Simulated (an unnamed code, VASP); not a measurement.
**Mg2Cl in VASP and in the unnamed code**

```
CELL_PARAMETERS angstrom
5.57272 0.00000 0.00000
0.00000 8.17098 0.00000
0.00000 0.00000 3.35734
ATOMIC_POSITIONS crystal
Mg 0.32548 0.84967 0.50000
Mg 0.82548 0.65033 0.00000
Mg 0.67452 0.15033 0.50000
Mg 0.17452 0.34967 0.00000
Cl 0.50000 0.50000 0.50000
Cl 0.00000 0.00000 0.00000
```

Alike in both runs: functional PBE; k mesh 4 × 4 × 4; occupations gaussian, width 0.1 eV; no spin polarisation.

The unnamed code relaxed the structure, and its values are those at the end. VASP's run is a single point on that final structure, the one shown.

|  | VASP | unnamed code |
| --- | --- | --- |
| version | VASP 6.6.1 | unnamed code |
| potentials or method | VASP PAW PBE potentials, release 64 (Mg, Cl) | scalar-relativistic, plane waves, PAW |
| plane-wave cutoff (eV) | 520 | 420 |
| valence electrons in the cell | 22 | 54 |

The unnamed code gave:

| Property | Result |
| --- | --- |
| gap on the k mesh at the Fermi level (eV) | none |
| pressure (GPa) | 0.0 |
| rms of the force components (eV/Å) | 0.017 |

Question: What did VASP give for the same quantities?

Answer: gap on the k mesh at the Fermi level (eV): none; pressure (GPa): -0.1; rms of the force components (eV/Å): 0.018.

A gap of «none» marks a metal or a gap that the smearing closes. With one functional, cell and mesh, what is left measures potentials, basis and numerics. VASP's potentials hold 22 valence electrons a cell and the unnamed code's 54, so a difference there can come from the potentials and not from the codes.

The k mesh is coarse, so the values compare programs but aren't converged.

Cost of the runs:

|  | VASP | unnamed code |
| --- | --- | --- |
| wall time | not given | 106 s |
| run on | 1 core | 1 thread |
| processor | Intel Xeon 6975P-C (Granite Rapids) | Arm Neoverse V1 |
| launch command | `mpirun -np 1 vasp_std > vasp.out` | `dft run input.yaml --threads 1 --pin off --max-ram 2560MiB --backend cpu --events-out ev --progress --plain --runs-dir out` |

Each run was timed once on a shared host, so it is rough. The unnamed code's time covers its whole relaxation, of 15 steps. The unnamed code was a development build.
